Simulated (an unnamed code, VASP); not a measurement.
One calculation of Ti16AlN14, two programs

```
Ti N Al
1.0
    -4.24659    4.24659    4.24659
     4.24659   -4.24659    4.24659
     4.24659    4.24659   -4.24659
Ti N Al
16 14 1
Direct
  0.99043 0.98962 0.98703
  0.01720 0.27328 0.76292
  0.99183 0.49016 0.48756
  0.01720 0.76553 0.27068
  0.25319 0.00091 0.73394
  0.26085 0.26009 0.50746
  0.26085 0.51007 0.25751
  0.25318 0.73652 0.99830
  0.51229 0.02003 0.50067
  0.45215 0.18707 0.18449
  0.51229 0.50327 0.01746
  0.48226 0.74190 0.73930
  0.75011 0.00348 0.24460
  0.75012 0.24721 0.00088
  0.77503 0.50889 0.82049
  0.77505 0.82309 0.50629
  0.01753 0.01467 0.49510
  0.01752 0.49769 0.01207
  0.91969 0.70984 0.70725
  0.24358 0.99479 0.24064
  0.24358 0.24323 0.99220
  0.25267 0.50089 0.74947
  0.25267 0.75207 0.49830
  0.51418 0.99547 0.99287
  0.50227 0.24502 0.75028
  0.50227 0.75288 0.24242
  0.75479 0.01188 0.75202
  0.75139 0.25377 0.49576
  0.75139 0.49836 0.25119
  0.75480 0.75462 0.00929
  0.58820 0.50676 0.50416
```

Alike in both runs: task single point; functional PBE; k mesh 2 × 2 × 2; occupations methfessel-paxton of order 1, width 0.1 eV; no spin polarisation.

```csv
,VASP,unnamed code
version,VASP 6.6.1,unnamed code
potentials or method,"VASP PAW PBE potentials, release 64 (Ti_sv, N, Al), cutoff 520 eV",plane-wave PAW DFT
valence electrons in the cell,265,265
```

The unnamed code gave:

```
rms of the force components (eV/Å) : 0.494
```

Q: What did VASP give for the same quantities?

A: rms of the force components (eV/Å): 0.497.

The unnamed code's warnings: near symmetry operation missed by atoms.

The k mesh is coarse, so the values compare programs but aren't converged.

Time and hardware:

|  | VASP | unnamed code |
| --- | --- | --- |
| wall time | not given | 2.8 s |
| run on | 1 core | 8 threads |
| processor | Intel Xeon 8259CL | Intel Xeon Platinum 8488C (Sapphire Rapids) |
| launch command | `mpirun -np 1 vasp_std > vasp.out` | `dft run input.yaml --threads 8 --pin off --max-ram 18841MiB --backend cpu --events-out ev --progress --plain --runs-dir out` |

Each time is that of a single run on a shared host, so it is rough. A time includes anything else that the run computed. The unnamed code was a development build.
